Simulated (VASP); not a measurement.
Input of a VASP 6.6.1 run:

File POSCAR:

```
WSe2
1.0
    3.2644131109      0.0000000000      0.0000000000
   -1.6322065555      2.8270646825      0.0000000000
    0.0000000000      0.0000000000     17.2088864976
W Se
1 2
Direct
    0.0000000000      0.0000000000      0.0000000000
    0.3333333333      0.6666666667      0.0997865200
    0.3333333333      0.6666666667      0.9002134800
```

File INCAR.step1:

```
PREC     = Accurate       # precision mode
ENCUT    = 520            # plane-wave cutoff, eV
ISMEAR   = 0              # smearing method
SIGMA    = 0.05           # smearing width, eV
LREAL    = False          # projectors in reciprocal space
LASPH    = True           # aspherical terms in the spheres
NELM     = 100            # most SCF steps
NBANDS   = 20             # bands
GGA      = PE             # functional
ALGO     = Normal         # electronic algorithm
EDIFF    = 1E-4           # SCF threshold, eV
LWAVE    = True           # write WAVECAR
LCHARG   = False          # write CHGCAR
```

Contents of INCAR.step2:

```
PREC     = Accurate       # precision mode
ENCUT    = 520            # plane-wave cutoff, eV
EDIFF    = 1E-6           # SCF threshold, eV
ISMEAR   = 0              # smearing method
SIGMA    = 0.05           # smearing width, eV
LREAL    = False          # projectors in reciprocal space
LASPH    = True           # aspherical terms in the spheres
NELM     = 100            # most SCF steps
ALGO     = Normal         # electronic algorithm
ISIF     = 2              # what is computed and relaxed
LWAVE    = False          # write WAVECAR
LCHARG   = True           # write CHGCAR
METAGGA  = R2SCAN         # meta-GGA
LMIXTAU  = True         
LELF     = True           # ELF
LVHAR    = True         
NBANDS   = 20             # bands
ISTART   = 1
```

Contents of KPOINTS:

```
regular mesh
0
Gamma
  12 12 2
```

Potentials or basis: VASP PAW PBE potentials, release 64 (W_sv, Se).

The run is started by

```sh
$ cat potpaw_PBE.64/W_sv/POTCAR potpaw_PBE.64/Se/POTCAR > POTCAR
$ cp INCAR.step1 INCAR
$ mpirun -np 1 vasp_std > vasp.out
$ cp INCAR.step2 INCAR
$ mpirun -np 1 vasp_std > vasp.out
```

Predict the band gap on the k mesh.

1.69 eV (least direct gap 1.93 eV).

Predict the largest force.

0.627 eV/Å.

Forces on the atoms (eV/Å):
```
W    0.000  0.000  0.000
Se   0.000  0.000 -0.627
Se   0.000  0.000  0.627
```

Caveat: there is no dipole correction, which matters where the two faces differ; the PAW data sets were made with another functional, which shifts forces and pressure a little; spin-orbit coupling is left out, which moves the levels of the heavy elements.

Run time: the r2SCAN single point behind this (3 atoms in its input) took 4.1 min of wall time on one MPI rank of AMD EPYC 9R45 (Zen 5). The host was shared with other jobs.
